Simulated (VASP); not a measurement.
# Cu (I4/mmm) in VASP: single point with r2SCAN

Aim: the single point of Cu with r2SCAN.

Everything below comes from runs of VASP 6.6.1. Logs are shortened: lines on timing, memory, paths and dates and some standing lists are left out, and cuts for length are marked.

## (1) The cell of the first run

The structure is tetragonal, space group I4/mmm (No. 139). The conventional cell has a = 2.551 Å, b = 2.551 Å, c = 3.505 Å, α = 90.00°, β = 90.00°, γ = 90.00°. Within 3.3 Å of Cu (site symmetry 4/mmm) lie 12 Cu at 2.52 to 2.55 Å.

## (2) Single point, r2SCAN (uniaxial strain along c: -2.0 %, then relaxed in part)

POSCAR reads:

```
Cu
1.0
    1.8041200542      1.8041200542      0.0000000000
   -1.8041200542      1.8041200542      0.0000000000
    0.0000000000      0.0000000000      3.5051289864
Cu
2
Direct
    0.0000000000      0.0000000000      0.0000000000
    0.5000000000      0.5000000000      0.5000000000
```

INCAR.step1 reads:

```
PREC = Accurate
ENCUT = 520
ISMEAR = 0
SIGMA = 0.1
LREAL = False
LASPH = True
NELM = 60
NBANDS = 18
GGA = PE
ALGO = Normal
EDIFF = 1E-4
LWAVE = True
LCHARG = False
```

INCAR.step2 reads:

```
PREC = Accurate
ENCUT = 520
EDIFF = 1E-6
ISMEAR = 0
SIGMA = 0.1
LREAL = False
LASPH = True
NELM = 60
ALGO = Normal
ISIF = 2
LWAVE = False
LCHARG = False
METAGGA = R2SCAN
LMIXTAU = True
NBANDS = 18
ISTART = 1
```

KPOINTS reads:

```
regular mesh
0
Gamma
  20 20 14
```

Potentials or basis: VASP PAW PBE potentials, release 64 (Cu).

Command:

```sh
$ cat potpaw_PBE.64/Cu/POTCAR > POTCAR
$ cp INCAR.step1 INCAR
$ mpirun -np 1 vasp_std > vasp.out
$ cp INCAR.step2 INCAR
$ mpirun -np 1 vasp_std > vasp.out
```

OUTCAR:

```text
PREC = Accurate
   ENCUT = 520
   EDIFF = 1E-6
   ISMEAR = 0
   LREAL = False
   LASPH = True
   NELM = 60
   ISIF = 2
   METAGGA = R2SCAN
   ISTART = 1

 ion  position               nearest neighbor table
   1  0.000  0.000  0.000-   2 2.52   2 2.52   2 2.52   2 2.52   2 2.52   2 2.52   2 2.52   2 2.52

   2  0.500  0.500  0.500-   1 2.52   1 2.52   1 2.52   1 2.52   1 2.52   1 2.52   1 2.52   1 2.52

  LATTYP: Found a simple tetragonal cell.
 ALAT       =     2.5514110488
 C/A-ratio  =     1.3738001911

  Lattice vectors:

 A1 = (   1.8041200542,   1.8041200542,   0.0000000000)
 A2 = (  -1.8041200542,   1.8041200542,   0.0000000000)
 A3 = (   0.0000000000,   0.0000000000,   3.5051289864)

Analysis of symmetry for initial positions (statically):
=====================================================================
 Subroutine PRICEL returns following result:

  LATTYP: Found a body centered tetragonal cell.
 ALAT       =     2.5514110488
 C/A-ratio  =     1.3738001911

  Lattice vectors:

 A1 = (   0.0000000000,  -1.8041200542,  -1.7525644932)
 A2 = (   0.0000000000,   1.8041200542,  -1.7525644932)
 A3 = (   1.8041200542,   0.0000000000,   1.7525644932)

   2 primitive cells build up your supercell.

 Routine SETGRP: Setting up the symmetry group for a
 simple tetragonal supercell.

 Subroutine GETGRP returns: Found 16 space group operations
 (whereof 16 operations were pure point group operations)
 out of a pool of 16 trial point group operations.

The static configuration has the point symmetry D_4h.

Analysis of symmetry for dynamics (positions and initial velocities):
=====================================================================
 Subroutine PRICEL returns following result:

  LATTYP: Found a body centered tetragonal cell.
 ALAT       =     2.5514110488
 C/A-ratio  =     1.3738001911

  Lattice vectors:

 A1 = (   0.0000000000,  -1.8041200542,  -1.7525644932)
 A2 = (   0.0000000000,   1.8041200542,  -1.7525644932)
 A3 = (   1.8041200542,   0.0000000000,   1.7525644932)

   2 primitive cells build up your supercell.

 Routine SETGRP: Setting up the symmetry group for a
 simple tetragonal supercell.

 Subroutine GETGRP returns: Found 16 space group operations
 (whereof 16 operations were pure point group operations)
 out of a pool of 16 trial point group operations.

The dynamic configuration has the point symmetry D_4h.
[... 92 lines left out ...]
   LNONCOLLINEAR =      F non collinear calculations
   LSORBIT =      F    spin-orbit coupling
   LASPH  =      T    aspherical Exc in radial PAW
   ENCUT  =  520.0 eV  38.22 Ry    6.18 a.u.   4.74  4.74  6.52*2*pi/ulx,y,z
   NELM   =     60;   NELMIN=  2; NELMDL=  0     # of ELM steps
   EDIFF  = 0.1E-05   stopping-criterion for ELM
   LREAL  =      F    real-space projection
   EDIFFG = 0.1E-04   stopping-criterion for IOM
   NSW    =      0    number of steps for IOM
   IBRION =     -1    ionic relax: 0-MD 1-quasi-New 2-CG
   NFREE  =      0    steps in history (QN), initial steepest desc. (CG)
   ISIF   =      2    stress and relaxation
   ISYM   =      2    0-nonsym 1-usesym 2-fastsym
   POTIM  = 0.5000    time-step for ionic-motion
   TEBEG  =    0.0;   TEEND  =   0.0 temperature during run
   PSTRESS=    0.0 pullay stress
   NELECT =      22.0000    total number of electrons
   NUPDOWN=      -1.0000    fix difference up-down
   EMIN   =  10.00;   EMAX   =-10.00  energy-range for DOS
   EFERMI =   0.00;   METHOD = LEGACY
   ISMEAR =     0;   SIGMA  =   0.10  broadening in eV -4-tet -1-fermi 0-gaus
   EFERMI_NEDOS =   21; number of points for ismear=-14 and -15
   IALGO  =     38    algorithm
   IMIX   =      4    mixing-type and parameters
     AMIX     =   0.40;   BMIX     =  1.00
     AMIX_MAG =   1.60;   BMIX_MAG =  1.00
  volume/ion in A,a.u.               =      11.41        76.99
  Fermi-wavevector in a.u.,A,eV,Ry     =   1.617313  3.056279 35.588781  2.615702
  Thomas-Fermi vector in A             =   2.711758
   LORBIT       =      0    0 simple, 1 ext, 2 COOP (PROOUT), +10 PAW based schemes
   METAGGA = R2SCAN    functional components
   LHFCALC =     F    Hartree Fock is set to
   AEXX    =    0.0000 exact exchange contribution
   IVDW    =     0    specifies the selected vdW correction
   LEPSILON=     F    determine dielectric tensor
   LRPA    =     F    only Hartree local field effects (RPA)
 non-spin polarized calculation
 Gauss-broadening in eV      SIGMA  =   0.10
  energy-cutoff  :      520.00
  volume of cell :       22.82
 maximum number of plane-waves:       637
 NGX is ok and might be reduce to    20

 number of electron      21.9999976 magnetization

 Free energy of the ion-electron system (eV)
  ---------------------------------------------------
  ext. energy  EPLUGINS =         0.00000000
  ---------------------------------------------------
  free energy    TOTEN  =       -21.65247777 eV

  energy without entropy =      -21.64945262  energy(sigma->0) =      -21.65096520

 E-fermi :   7.8452     XC(G=0): -13.9786

 val. band max:        7.8348033490   @ k =   0.4000   0.2000   0.4286
 cond. band min:       7.8452707538   @ k =   0.3500   0.2500   0.4286
 fundamental gap:      0.0104674048
 Fermi energy:         7.8452240161

 k-point     1 :       0.0000    0.0000    0.0000
  band No.  band energies     occupation
      1      -2.1137      2.00000
      2       2.5780      2.00000
      3       3.0456      2.00000
      4       4.5375      2.00000
      5       4.5375      2.00000
      6       4.6823      2.00000
[... 481 lines left out ...]
      5       4.8271      2.00000
      6       4.8925      2.00000
[... 10 lines left out ...]
     17      28.4412      0.00000
     18      30.3372      0.00000

 [... further k-points ...]

------------------------ aborting loop because EDIFF is reached ----------------------------------------

  FORCE on cell =-STRESS in cart. coord.  units (eV):
  Direction    XX          YY          ZZ          XY          YZ          ZX
  --------------------------------------------------------------------------------------
  -------------------------------------------------------------------------------------
  Total        0.0879863      0.0879863      0.2772238      0.0000000      0.0000000     -0.0000000
  in kB        6.1781816      6.1781816     19.4659750      0.0000000      0.0000000     -0.0000000
  external PRESSURE =      10.6074461 kB  Pullay stress =       0.0000000 kB

 VOLUME and BASIS-vectors are now :
 -----------------------------------------------------------------------------
  energy-cutoff  :      520.00
  volume of cell :       22.82
      direct lattice vectors                 reciprocal lattice vectors
     1.804120054  1.804120054  0.000000000     0.277143419  0.277143419  0.000000000
    -1.804120054  1.804120054  0.000000000    -0.277143419  0.277143419  0.000000000
     0.000000000  0.000000000  3.505128986     0.000000000  0.000000000  0.285296206

 POSITION                                       TOTAL-FORCE (eV/Angst)
 -----------------------------------------------------------------------------------
      0.00000      0.00000      0.00000        -0.000000     -0.000000      0.000000
      0.00000      1.80412      1.75256         0.000000      0.000000     -0.000000
 -----------------------------------------------------------------------------------
    total drift:                               -0.000000      0.000000      0.000000

  FREE ENERGIE OF THE ION-ELECTRON SYSTEM (eV)
  ---------------------------------------------------
  free  energy   TOTEN  =       -21.6524777695 eV

  energy  without entropy=      -21.6494526221  energy(sigma->0) =      -21.65096520
```

OUTCAR.step1:

```text
PREC = Accurate
   ENCUT = 520
   ISMEAR = 0
   LREAL = False
   LASPH = True
[... 748 lines left out ...]
      0.00000      0.00000      0.00000        -0.000000     -0.000000      0.000000
      0.00000      1.80412      1.75256         0.000000      0.000000     -0.000000
 -----------------------------------------------------------------------------------
    total drift:                               -0.000000      0.000000      0.000000

  FREE ENERGIE OF THE ION-ELECTRON SYSTEM (eV)
  ---------------------------------------------------
  free  energy   TOTEN  =        -7.4271523435 eV

  energy  without entropy=       -7.4240147912  energy(sigma->0) =       -7.42558357
```

OSZICAR.step1:

```text
N       E                     dE             d eps       ncg     rms          rms(c)
DAV:   1     0.121984852048E+03    0.12198E+03   -0.10686E+04 21096   0.221E+03
DAV:   2    -0.280409281515E+01   -0.12479E+03   -0.11832E+03 19066   0.289E+02
DAV:   3    -0.918957205637E+01   -0.63855E+01   -0.61597E+01 21052   0.881E+01
DAV:   4    -0.925977581630E+01   -0.70204E-01   -0.70152E-01 21932   0.983E+00
DAV:   5    -0.926074091292E+01   -0.96510E-03   -0.96506E-03 22824   0.996E-01    0.109E+01
DAV:   6    -0.811067345592E+01    0.11501E+01   -0.10886E+01 20426   0.955E+01    0.523E+00
DAV:   7    -0.745338267215E+01    0.65729E+00   -0.20615E+00 20578   0.387E+01    0.818E-01
DAV:   8    -0.743092285309E+01    0.22460E-01   -0.13994E-02 22210   0.149E+00    0.460E-01
DAV:   9    -0.742711892299E+01    0.38039E-02   -0.55280E-03 21744   0.216E+00    0.197E-02
DAV:  10    -0.742715234348E+01   -0.33420E-04   -0.17498E-04 18190   0.144E-01
   1 F= -.74271523E+01 E0= -.74255836E+01  d E =-.313755E-02
```

It took 6.7 min on 1 thread of Intel Xeon Platinum 8488C (Sapphire Rapids), shared host; peak memory 0.28 GiB.

Results:

| Item | Value |
| --- | --- |
| Free energy | -21.6525 eV |
| Pressure | 1.1 GPa |
| Band gap on the k mesh | zero (bands 11 and 12 overlap by 8.72 eV) |

Caveat: the cell differs from its parent crystal (uniaxial strain along c: -2.0 %, then relaxed in part); the PAW data sets were made with another functional, which shifts forces and pressure a little.
